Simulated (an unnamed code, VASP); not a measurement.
## Nb2Sn2S: VASP beside the unnamed code

```
CELL_PARAMETERS angstrom
3.50766 0.00000 0.00000
-1.75383 3.03773 0.00000
0.00000 0.00000 9.89010
ATOMIC_POSITIONS crystal
Nb 0.33333 0.66667 0.12838
Nb 0.66667 0.33333 0.87162
Sn 0.33333 0.66667 0.64032
Sn 0.66667 0.33333 0.35968
S 0.00000 0.00000 0.00000
```

Change from the starting cell: species swapped into the Tm2SO2 type (P-3m1, No. 164).

Alike in both runs: functional PBE; k mesh 12 × 12 × 4; occupations gaussian, width 0.1 eV; no spin polarisation.

The unnamed code relaxed the structure, and its values are those at the end. VASP's run is a single point on that final structure, the one shown.

|  | VASP | unnamed code |
| --- | --- | --- |
| version | VASP 6.6.1 | unnamed code |
| potentials or method | VASP PAW PBE potentials, release 64 (Nb_sv, Sn_d, S), cutoff 520 eV | scalar-relativistic, plane waves, PAW |
| valence electrons in the cell | 60 | 60 |

The unnamed code gave:

| Item | Value |
| --- | --- |
| gap on the k mesh at the Fermi level (eV) | none |
| pressure (GPa) | 0.0 |
| rms of the force components (eV/Å) | 0.000 |

Question: What did VASP give for the same quantities?

Answer: gap on the k mesh at the Fermi level (eV): none; pressure (GPa): -0.2; rms of the force components (eV/Å): 0.008.

A gap of «none» marks a metal or a gap that the smearing closes.

Time and hardware:

|  | VASP | unnamed code |
| --- | --- | --- |
| wall time | not given | 49 s |
| run on | 1 core | 1 thread |
| processor | Intel Xeon 6975P-C | Arm Neoverse V2 |
| launch command | `mpirun -np 1 vasp_std > vasp.out` | `dft run input.yaml --threads 1 --pin off --max-ram 2560MiB --backend cpu --events-out ev --progress --plain --runs-dir out` |

Each time is that of a single run on a shared host, so it is rough. The unnamed code's time covers its whole relaxation, of 4 steps. The unnamed code was a development build. These times show the scale of the cost.
